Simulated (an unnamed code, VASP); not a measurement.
# One calculation of SrVO3, two programs

```
CELL_PARAMETERS angstrom
3.81230 0.00000 0.00000
0.00000 3.81230 0.00000
0.00000 0.00000 3.81230
ATOMIC_POSITIONS crystal
O 0.50000 0.50000 0.00000
O 0.00000 0.50000 0.50000
O 0.50000 0.00000 0.50000
V 0.50000 0.50000 0.50000
Sr 0.00000 0.00000 0.00000
```

Alike in both runs: functional PBEsol; k mesh 5 × 5 × 5; non-collinear spin, spin-orbit coupling.

The unnamed code relaxed the structure, and its values are those at the end. VASP's run is a single point on that final structure, the one shown.

```csv
,VASP,unnamed code
version,VASP 6.6.1,unnamed code
potentials or method,"VASP PAW PBE potentials, release 64 (O, V_sv, Sr_sv)",PAW plane waves
plane-wave cutoff (eV),600,420
occupations,"fermi-dirac, width 0.1 eV",fermi-dirac
valence electrons in the cell,41,41
```

VASP gave:

| Item | Value |
| --- | --- |
| pressure (GPa) | 0.8 |

Q: What did the unnamed code give for the same quantities?

A: Pressure (GPa): 0.0.

VASP's potentials were made for PBE, not for PBEsol.
